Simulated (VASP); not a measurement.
# GeMo3Pt (Pm-3m) in VASP: single point with PBE

Aim: the single point of GeMo3Pt with PBE.

Everything below comes from runs of VASP 6.6.1. Logs are shortened: lines on timing, memory, paths and dates and some standing lists are left out, and cuts for length are marked.

### 1 The cell of the first run

It takes space group Pm-3m (No. 221, cubic). Conventional cell: a = 4.537 Å, b = 4.537 Å, c = 4.537 Å, α = 90.00°, β = 90.00°, γ = 90.00°. Ge (site symmetry m-3m) has 6 Mo at 2.27 Å within 3.0 Å. Mo (site symmetry 4/mmm) has 2 Ge at 2.27 Å within 3.0 Å. Pt (site symmetry m-3m) has 12 Mo at 3.21 Å and 8 Ge at 3.93 Å within 4.2 Å.

The cell was generated, and may not be a known phase.

### 2 Single point, PBE

INCAR reads:

```
ALGO = Normal
EDIFF = 1E-6
ENCUT = 500
GGA = PE
GGA_COMPAT = False
ISIF = 2
ISMEAR = 0
LASPH = True
LCHARG = True
LELF = True
LREAL = False
LVHAR = True
LWAVE = False
NBANDS = 41
NELM = 120
PREC = Accurate
SIGMA = 0.2
```

KPOINTS reads:

```
k-points
0
Gamma
  4 4 4
```

POSCAR reads:

```
GeMo3Pt
1.0
    4.5373298373      0.0000000000      0.0000000000
    0.0000000000      4.5373298373      0.0000000000
    0.0000000000      0.0000000000      4.5373298373
Ge Mo Pt
1 3 1
Direct
    0.5000000000      0.5000000000      0.5000000000
    0.0000000000      0.5000000000      0.5000000000
    0.5000000000      0.0000000000      0.5000000000
    0.5000000000      0.5000000000      0.0000000000
    0.0000000000      0.0000000000      0.0000000000
```

Potentials or basis: VASP PAW PBE potentials, release 64 (Ge_d, Mo_sv, Pt).

The run is started by

```sh
cat potpaw_PBE.64/Ge_d/POTCAR potpaw_PBE.64/Mo_sv/POTCAR potpaw_PBE.64/Pt/POTCAR > POTCAR
mpirun -np 1 vasp_std > vasp.out
```

OUTCAR:

```text
EDIFF = 1E-6
   ENCUT = 500
   GGA = PE
   ISIF = 2
   ISMEAR = 0
   LASPH = True
   LREAL = False
   NELM = 120
   PREC = Accurate

 ion  position               nearest neighbor table
   1  0.500  0.500  0.500-   2 2.27   3 2.27   4 2.27   4 2.27   3 2.27   2 2.27
   2  0.000  0.500  0.500-   1 2.27   1 2.27   4 3.21   5 3.21   4 3.21   5 3.21   3 3.21   5 3.21
                             5 3.21   3 3.21   3 3.21   4 3.21   4 3.21   3 3.21
   3  0.500  0.000  0.500-   1 2.27   1 2.27   4 3.21   5 3.21   4 3.21   5 3.21   2 3.21   2 3.21
                             4 3.21   4 3.21   2 3.21   5 3.21   5 3.21   2 3.21
   4  0.500  0.500  0.000-   1 2.27   1 2.27   3 3.21   5 3.21   2 3.21   2 3.21   3 3.21   3 3.21
                             5 3.21   3 3.21   2 3.21   5 3.21   2 3.21   5 3.21
   5  0.000  0.000  0.000-   2 3.21   3 3.21   4 3.21   2 3.21   3 3.21   2 3.21   4 3.21   2 3.21
                             3 3.21   4 3.21   3 3.21   4 3.21

  LATTYP: Found a simple cubic cell.
 ALAT       =     4.5373298373

  Lattice vectors:

 A1 = (   4.5373298373,   0.0000000000,   0.0000000000)
 A2 = (   0.0000000000,   4.5373298373,   0.0000000000)
 A3 = (   0.0000000000,   0.0000000000,   4.5373298373)

Analysis of symmetry for initial positions (statically):
=====================================================================
 Subroutine PRICEL returns:
 Original cell was already a primitive cell.

 Routine SETGRP: Setting up the symmetry group for a
 simple cubic supercell.

 Subroutine GETGRP returns: Found 48 space group operations
 (whereof 48 operations were pure point group operations)
 out of a pool of 48 trial point group operations.

The static configuration has the point symmetry O_h .

Analysis of symmetry for dynamics (positions and initial velocities):
=====================================================================
 Subroutine PRICEL returns:
 Original cell was already a primitive cell.

 Routine SETGRP: Setting up the symmetry group for a
 simple cubic supercell.

 Subroutine GETGRP returns: Found 48 space group operations
 (whereof 48 operations were pure point group operations)
 out of a pool of 48 trial point group operations.

The dynamic configuration has the point symmetry O_h .

 Subroutine INISYM returns: Found 48 space group operations
 (whereof 48 operations are pure point group operations),
 and found     1 'primitive' translations

----------------------------------------------------------------------------------------

[... 86 lines left out ...]
   NSW    =      0    number of steps for IOM
   IBRION =     -1    ionic relax: 0-MD 1-quasi-New 2-CG
   NFREE  =      0    steps in history (QN), initial steepest desc. (CG)
   ISIF   =      2    stress and relaxation
   ISYM   =      2    0-nonsym 1-usesym 2-fastsym
   POTIM  = 0.5000    time-step for ionic-motion
   TEBEG  =    0.0;   TEEND  =   0.0 temperature during run
   PSTRESS=    0.0 pullay stress
   NELECT =      66.0000    total number of electrons
   NUPDOWN=      -1.0000    fix difference up-down
   EMIN   =  10.00;   EMAX   =-10.00  energy-range for DOS
   EFERMI =   0.00;   METHOD = LEGACY
   ISMEAR =     0;   SIGMA  =   0.20  broadening in eV -4-tet -1-fermi 0-gaus
   EFERMI_NEDOS =   21; number of points for ismear=-14 and -15
   IALGO  =     38    algorithm
   IMIX   =      4    mixing-type and parameters
     AMIX     =   0.40;   BMIX     =  1.00
     AMIX_MAG =   1.60;   BMIX_MAG =  1.00
  volume/ion in A,a.u.               =      18.68       126.07
  Fermi-wavevector in a.u.,A,eV,Ry     =   1.458106  2.755421 28.926984  2.126073
  Thomas-Fermi vector in A             =   2.574829
   LORBIT       =      0    0 simple, 1 ext, 2 COOP (PROOUT), +10 PAW based schemes
   GGA     = PE    functional components
   LHFCALC =     F    Hartree Fock is set to
   AEXX    =    0.0000 exact exchange contribution
   IVDW    =     0    specifies the selected vdW correction
   LEPSILON=     F    determine dielectric tensor
   LRPA    =     F    only Hartree local field effects (RPA)
 non-spin polarized calculation
 Gauss-broadening in eV      SIGMA  =   0.20
  energy-cutoff  :      500.00
  volume of cell :       93.41
 maximum number of plane-waves:      2392
 NGX is ok and might be reduce to    36

 number of electron      66.0000009 magnetization

 Free energy of the ion-electron system (eV)
  ---------------------------------------------------
  ext. energy  EPLUGINS =         0.00000000
  ---------------------------------------------------
  free energy    TOTEN  =       -36.82153084 eV

  energy without entropy =      -36.71449952  energy(sigma->0) =      -36.76801518

 E-fermi :   8.5067     XC(G=0): -12.0099

 val. band max:        8.4032017157   @ k =   0.5000   0.2500   0.0000
 cond. band min:       8.5847659368   @ k =   0.2500   0.2500   0.2500
 fundamental gap:      0.1815642211
 Fermi energy:         8.5066910148

 k-point     1 :       0.0000    0.0000    0.0000
  band No.  band energies     occupation
      1     -52.6440      2.00000
      2     -52.5940      2.00000
      3     -52.5940      2.00000
      4     -26.9733      2.00000
      5     -26.9733      2.00000
      6     -26.9733      2.00000
[... 429 lines left out ...]
     40      10.3521      0.00000
     41      10.3521      0.00000

------------------------ aborting loop because EDIFF is reached ----------------------------------------

  FORCE on cell =-STRESS in cart. coord.  units (eV):
  Direction    XX          YY          ZZ          XY          YZ          ZX
  --------------------------------------------------------------------------------------
  -------------------------------------------------------------------------------------
  Total        0.4184697      0.4184697      0.4184697     -0.0000000      0.0000000     -0.0000000
  in kB        7.1775061      7.1775061      7.1775061     -0.0000000      0.0000000     -0.0000000
  external PRESSURE =       7.1775061 kB  Pullay stress =       0.0000000 kB

 VOLUME and BASIS-vectors are now :
 -----------------------------------------------------------------------------
  energy-cutoff  :      500.00
  volume of cell :       93.41
      direct lattice vectors                 reciprocal lattice vectors
     4.537329837  0.000000000  0.000000000     0.220393940  0.000000000  0.000000000
     0.000000000  4.537329837  0.000000000     0.000000000  0.220393940  0.000000000
     0.000000000  0.000000000  4.537329837     0.000000000  0.000000000  0.220393940

 POSITION                                       TOTAL-FORCE (eV/Angst)
 -----------------------------------------------------------------------------------
      2.26866      2.26866      2.26866         0.000000      0.000000      0.000000
      0.00000      2.26866      2.26866         0.000000      0.000000      0.000000
      2.26866      0.00000      2.26866         0.000000      0.000000      0.000000
      2.26866      2.26866      0.00000         0.000000      0.000000      0.000000
      0.00000      0.00000      0.00000         0.000000      0.000000      0.000000
 -----------------------------------------------------------------------------------
    total drift:                                0.000000      0.000000      0.000000

  FREE ENERGIE OF THE ION-ELECTRON SYSTEM (eV)
  ---------------------------------------------------
  free  energy   TOTEN  =       -36.8215308384 eV

  energy  without entropy=      -36.7144995206  energy(sigma->0) =      -36.76801518
```

OSZICAR:

```text
N       E                     dE             d eps       ncg     rms          rms(c)
DAV:   1     0.783131143043E+03    0.78313E+03   -0.36597E+04  1098   0.286E+03
DAV:   2     0.349845380553E+02   -0.74815E+03   -0.72219E+03   901   0.759E+02
DAV:   3    -0.376172351758E+02   -0.72602E+02   -0.69369E+02   986   0.159E+02
DAV:   4    -0.409138632072E+02   -0.32966E+01   -0.32494E+01   888   0.370E+01
DAV:   5    -0.410160121656E+02   -0.10215E+00   -0.10114E+00  1062   0.623E+00    0.257E+01
DAV:   6    -0.374296694073E+02    0.35863E+01   -0.16622E+01  1163   0.292E+01    0.835E+00
DAV:   7    -0.375786993245E+02   -0.14903E+00   -0.51264E+00   904   0.131E+01    0.739E+00
DAV:   8    -0.368701889013E+02    0.70851E+00   -0.20669E+00   989   0.812E+00    0.216E+00
DAV:   9    -0.368246811420E+02    0.45508E-01   -0.19454E-01  1056   0.365E+00    0.746E-01
DAV:  10    -0.368217688008E+02    0.29123E-02   -0.23329E-02  1115   0.114E+00    0.212E-01
DAV:  11    -0.368215063359E+02    0.26246E-03   -0.20395E-03  1038   0.310E-01    0.491E-02
DAV:  12    -0.368215382715E+02   -0.31936E-04   -0.12827E-04  1072   0.592E-02    0.281E-02
DAV:  13    -0.368215304045E+02    0.78670E-05   -0.42793E-05  1056   0.432E-02    0.429E-03
DAV:  14    -0.368215308384E+02   -0.43386E-06   -0.12125E-06   485   0.123E-02
   1 F= -.36821531E+02 E0= -.36768015E+02  d E =-.107031E+00
```

Run time: 34 s. Hardware: 1 thread of Intel Xeon (Emerald Rapids), shared host; peak memory 0.22 GiB.

What came out:

```yaml
Free_energy: -36.8215 eV
Pressure: 0.7 GPa
Band_gap_on_the_k_mesh: zero (bands 33 and 34 overlap by 1.11 eV)
```

Caveat: spin-orbit coupling is left out, which moves the levels of the heavy elements.

The gap in the log of VASP goes by the Fermi energy; the results here count the filled bands.